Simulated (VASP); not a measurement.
A run of VASP 6.6.1 is set up as follows.

File INCAR:

```
PREC = Accurate
ENCUT = 520
EDIFF = 1E-6
ISMEAR = -1
SIGMA = 0.1
LREAL = F
LASPH = T
NELM = 150
ALGO = Normal
ISIF = 2
LWAVE = F
LCHARG = F
LMAXMIX = 4
LDAU = T
LDAUTYPE = 2
LDAUL = -1 2 -1
LDAUU = 0 0.72 0
LDAUJ = 0 0 0
LDAUPRINT = 1
GGA = PE
NBANDS = 36
```

The input KPOINTS:

```
regular mesh
0
Gamma
  9 9 6
```

The input POSCAR:

```
SiIrRu
1.0
    3.8160670000      0.0000000000      0.0000000000
    0.0000000000      3.8160670000      0.0000000000
    0.0000000000      0.0000000000      6.0995030000
Si Ru Ir
2 2 2
Direct
    0.2500000000      0.2500000000      0.1750000000
    0.7500000000      0.7500000000      0.8250000000
    0.7500000000      0.2500000000      0.0000000000
    0.2500000000      0.7500000000      0.0000000000
    0.2500000000      0.2500000000      0.6790000000
    0.7500000000      0.7500000000      0.3210000000
```

Potentials or basis: VASP PAW PBE potentials, release 64 (Si, Ru_pv, Ir).

Command:

```bash
$ cat potpaw_PBE.64/Si/POTCAR potpaw_PBE.64/Ru_pv/POTCAR potpaw_PBE.64/Ir/POTCAR > POTCAR
$ mpirun -np 1 vasp_std > vasp.out
```

Question: Estimate the largest force.

Answer: 7.375 eV/Å.

Question: What does it give for the pressure?

Answer: 25.1 GPa.

Question: What does it give for the band gap on the k mesh?

Answer: Zero (bands 27 and 28 overlap by 0.92 eV).

Forces in eV/Å, atoms in the order of the input:
```
Si   0.000  0.000  7.375
Si   0.000  0.000 -7.375
Ru   0.000  0.000  0.000
Ru   0.000  0.000  0.000
Ir   0.000  0.000 -2.497
Ir   0.000  0.000  2.497
```

Caveat: the stress differs along the axes, from 12 to 32 GPa; spin-orbit coupling is left out, which moves the levels of the heavy elements; U without spin polarisation on a metal has little footing; the U is typed as a test and isn't derived for this compound; forces of over 1 eV/Å act on the atoms, so gaps and moduli don't describe the material at rest.

The PBE+U single point behind this (6 atoms in its input) took 3.1 min on one MPI rank of Intel Xeon Platinum 8375C (Ice Lake). The host was shared with other jobs.
